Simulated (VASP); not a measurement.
## Mg3S4: single point with PBE

The system is Mg3S4.

```
S Mg
1.0
     0.00000    5.20330    5.20330
     5.20330    0.00000    5.20330
     2.60165    2.60165    0.00000
S Mg
4 3
Direct
  0.25000 0.25000 0.50000
  0.25000 0.75000 0.50000
  0.75000 0.25000 0.50000
  0.75000 0.75000 0.50000
  0.00000 0.00000 0.00000
  0.50000 0.00000 0.00000
  0.50000 0.50000 0.00000
```

```yaml
Program: VASP 6.6.1
Task: single point
Functional: PBE
Potentials_or_basis: VASP PAW PBE potentials, release 64 (S, Mg)
Cutoff: 520 eV
k_mesh: 2 × 2 × 4
Occupations: gaussian, width 0.05 eV
Spin: no spin polarisation
Dipole_correction: no
Further_INCAR_settings: ALGO = Normal; EDIFF = 1e-06; NBANDS = 24
```

```json
{"Pressure": "-1.5 GPa", "Largest force": "0.245 eV/Å", "Band gap on the k mesh": "zero (bands 15 and 16 overlap by 0.75 eV)"}
```

Forces on the atoms (eV/Å):
```
S   -0.173  0.173  0.000
S    0.000  0.000  0.145
S    0.000  0.000 -0.145
S    0.173 -0.173  0.000
Mg   0.000  0.000  0.000
Mg   0.000  0.000  0.000
Mg   0.000  0.000  0.000
```

Stress tensor (GPa, compression positive):
```
-1.45  0.61  0.00
 0.61 -1.45  0.00
 0.00  0.00 -1.47
```

Levels at points of the mesh, in eV from the Fermi level:
```tsv
k point	band 13	band 14	band 15	band 16	band 17	band 18	band 19	band 20
(0.00, 0.00, 0.00)	-0.02	0.27	0.27	0.30	3.33	5.00	5.05	5.15
(0.50, 0.00, 0.00)	-0.05	0.01	0.04	0.05	4.76	5.00	6.02	6.31
(0.50, 0.50, 0.00)	-0.66	-0.33	-0.29	-0.09	5.32	5.82	5.82	6.55
(0.00, 0.00, 0.50)	-0.56	-0.56	-0.02	0.00	2.88	4.85	5.06	5.24
(0.50, 0.00, 0.50)	-1.03	-0.79	-0.68	-0.48	4.53	4.77	5.66	6.39
(0.50, 0.50, 0.50)	-1.61	-1.23	-0.56	-0.06	5.27	5.97	6.84	6.89
```

Wall time 62 s on 1 thread of Intel Xeon 8481C, with other jobs on the host, peak memory 0.27 GiB.

Caveat: the k points lie up to 0.52 Å⁻¹ apart, too coarse for converged energies and pressures of a metal; semilocal functionals underestimate gaps, and a narrow one can read as zero.
